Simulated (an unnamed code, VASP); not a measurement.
NaB2: VASP beside the unnamed code

Contents of INCAR:

```
  PREC = Accurate
  ENCUT = 520
  EDIFF = 1E-6
  ISMEAR = 0
  SIGMA = 0.1
  LREAL = F
  LASPH = T
  NELM = 60
  ALGO = Normal
  ISIF = 2
  LWAVE = F
  LCHARG = F
  GGA = PE
  NBANDS = 22
```

KPOINTS

```
regular mesh
0
Gamma
  4 4 4
```

File POSCAR:

```
NaB2
1.0
    0.0000000000      3.5084037600      3.5084037600
    3.5084037600      0.0000000000      3.5084037600
    3.5084037600      3.5084037600      0.0000000000
Na B
2 4
Direct
    0.2500000000      0.2500000000      0.2500000000
    0.5000000000      0.5000000000      0.5000000000
    0.9164066500      0.9164066500      0.9164066500
    0.9164066500      0.9164066500      0.2507800500
    0.9164066500      0.2507800500      0.9164066500
    0.2507800500      0.9164066500      0.9164066500
```

Input for the unnamed code:

```yaml
crystal:
  lattice:
    - [0.0, 3.50840376, 3.50840376]
    - [3.50840376, 0.0, 3.50840376]
    - [3.50840376, 3.50840376, 0.0]
  atoms:
    - { symbol: Na, position: [0.25, 0.25, 0.25] }
    - { symbol: Na, position: [0.5, 0.5, 0.5] }
    - { symbol: B, position: [0.91640665, 0.91640665, 0.91640665] }
    - { symbol: B, position: [0.91640665, 0.91640665, 0.25078005] }
    - { symbol: B, position: [0.91640665, 0.25078005, 0.91640665] }
    - { symbol: B, position: [0.25078005, 0.91640665, 0.91640665] }
basis:
  ecutwfc: 420
kpoints:
  mp_grid: { grid: [4, 4, 4] }
hamiltonian:
  xc: pbe
scf:
  occupations: { method: gaussian, width: 0.1 }
  lower_state_search: "off"
output:
  forces: true
  stress: true
  eigenvalues: true
```

Alike in both runs: task single point; functional PBE; k mesh 4 × 4 × 4; occupations gaussian, width 0.1 eV; no spin polarisation.

|  | VASP | unnamed code |
| --- | --- | --- |
| version | VASP 6.6.1 | unnamed code |
| potentials or method | VASP PAW PBE potentials, release 64 (Na_pv, B) | scalar-relativistic, plane waves, PAW |
| plane-wave cutoff (eV) | 520 | 420 |
| valence electrons in the cell | 26 | 30 |

The unnamed code gave:

```
gap on the k mesh at the Fermi level (eV) : none
pressure (GPa)                            : -1.5
rms of the force components (eV/Å)        : 0.694
```

**Question.** What did VASP give for the same quantities?

**Answer.** gap on the k mesh at the Fermi level (eV): none; pressure (GPa): -1.4; rms of the force components (eV/Å): 0.713.

Atom by atom the forces differ by 0.019 eV/Å (rms over components). A gap of «none» marks a metal or a gap that the smearing closes. With one functional, cell and mesh, what is left measures potentials, basis and numerics. VASP's potentials hold 26 valence electrons a cell and the unnamed code's 30, so a difference there can come from the potentials and not from the codes.

The k mesh is coarse, so the values compare programs but aren't converged.

Run times:

|  | VASP | unnamed code |
| --- | --- | --- |
| wall time | not given | 1.3 s |
| run on | 1 core | 1 thread |
| processor | Intel Xeon Platinum 8488C (Sapphire Rapids) | Arm Neoverse V2 |
| launch command | `mpirun -np 1 vasp_std > vasp.out` | `dft run input.yaml --threads 1 --pin off --max-ram 2560MiB --backend cpu --events-out ev --progress --plain --runs-dir out` |

Each time is that of a single run on a host shared with other jobs, which can slow it. A time includes anything else that the run computed. The unnamed code was a development build. These times show the scale of the cost.
